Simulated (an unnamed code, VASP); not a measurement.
**One calculation of SiO2, two programs**

```
Si O
1.0
    -2.38858    2.41461    3.76976
     2.37049   -2.34789    3.71597
     2.42111    2.38041   -3.72745
Si O
2 4
Cartesian
  0.0664 -0.0708 -0.1214
  0.2564 2.3573 1.8066
  1.2982 2.8148 2.7908
  0.5549 1.2004 0.8963
  -1.1354 1.8266 2.7134
  -0.4993 3.6193 0.9951
```

Change from the starting cell: kmesh displaced: [2, 2, 2] Gamma-centred.

Alike in both runs: task single point; functional PBE; k mesh 2 × 2 × 2; occupations gaussian, width 0.02 eV; no spin polarisation.

```csv
,VASP,unnamed code
version,VASP 6.6.1,unnamed code
potentials or method,"VASP PAW PBE potentials, release 64 (Si, O), cutoff 520 eV","scalar-relativistic, plane waves, PAW"
valence electrons in the cell,32,32
```

VASP gave:

| Item | Value |
| --- | --- |
| gap on the k mesh at the Fermi level (eV) | 5.65 |
| least direct gap on the mesh (eV) | 5.65 |
| pressure (GPa) | 11.5 |
| traceless stress, the component that is largest in VASP (GPa) | 12.68 |
| rms of the force components (eV/Å) | 2.919 |

Problem. What did the unnamed code give for the same quantities?

Solution. gap on the k mesh at the Fermi level (eV): 5.65; least direct gap on the mesh (eV): 5.65; pressure (GPa): 11.5; traceless stress, the component that is largest in VASP (GPa): 12.72; rms of the force components (eV/Å): 2.909.

Atom by atom the forces differ by 0.031 eV/Å (rms over components).

The k mesh is coarse, so the values compare programs but aren't converged.

Cost of the runs:

|  | VASP | unnamed code |
| --- | --- | --- |
| wall time | not given | 1.5 s |
| run on | 1 core | 1 thread |
| processor | Intel Xeon 8259CL | Arm Neoverse V2 |
| launch command | `mpirun -np 1 vasp_std > vasp.out` | `dft run input.yaml --threads 1 --pin off --max-ram 2560MiB --backend cpu --events-out ev --progress --plain --runs-dir out` |

Each run was timed once on a host shared with other jobs, which can slow it. A time includes anything else that the run computed. The unnamed code was a development build. These times show the scale of the cost.
